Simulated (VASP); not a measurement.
Ti:

```
CELL_PARAMETERS angstrom
2.95000 0.00000 0.00000
-1.47500 2.55477 0.00000
0.00000 0.00000 4.68000
ATOMIC_POSITIONS crystal
Ti 0.33333 0.66667 0.25000
Ti 0.66667 0.33333 0.75000
```

```yaml
Program: VASP 6.6.1
Task: relaxation of cell and atoms
Functional: PBEsol
Potentials_or_basis: VASP PAW PBE potentials, release 64 (Ti_sv)
Cutoff: 500 eV
k_mesh: 18 × 18 × 10
Occupations: fermi-dirac, width 0.1 eV
Spin: no spin polarisation
```

At the start: pressure -5.9 GPa; volume 17.64 Å³/atom.

Question: How do energy, volume and symmetry change on relaxing?

Answer: Over 3 steps the energy falls by 17.8 meV/atom and the volume is 16.71 Å³/atom (-5.3 %); space group P6_3/mmc (No. 194, to 0.1 Å) before and after.

Step by step:
```tsv
step	energy change (eV)	largest force (eV/Å)	pressure (GPa)	volume (Å³)
1	0.0000	0.0000	-5.85	35.27
2	-0.0151	0.0000	5.11	32.08
3	-0.0356	0.0000	-0.03	33.41
```

Final structure:
```
CELL_PARAMETERS angstrom
2.89823 0.00000 0.00000
-1.44912 2.50994 0.00000
0.00000 0.00000 4.59287
ATOMIC_POSITIONS crystal
Ti 0.33333 0.66667 0.25000
Ti 0.66667 0.33333 0.75000
```

Caveat: the PAW data sets were made with another functional, which shifts forces and pressure a little.

Run time: the PBEsol cell relaxation behind this (2 atoms in its input) took 8.4 min of wall time on one MPI rank of virtual AMD Turin. Launch command: `mpirun -np 1 vasp_std > vasp.out`. The host was shared with other jobs.
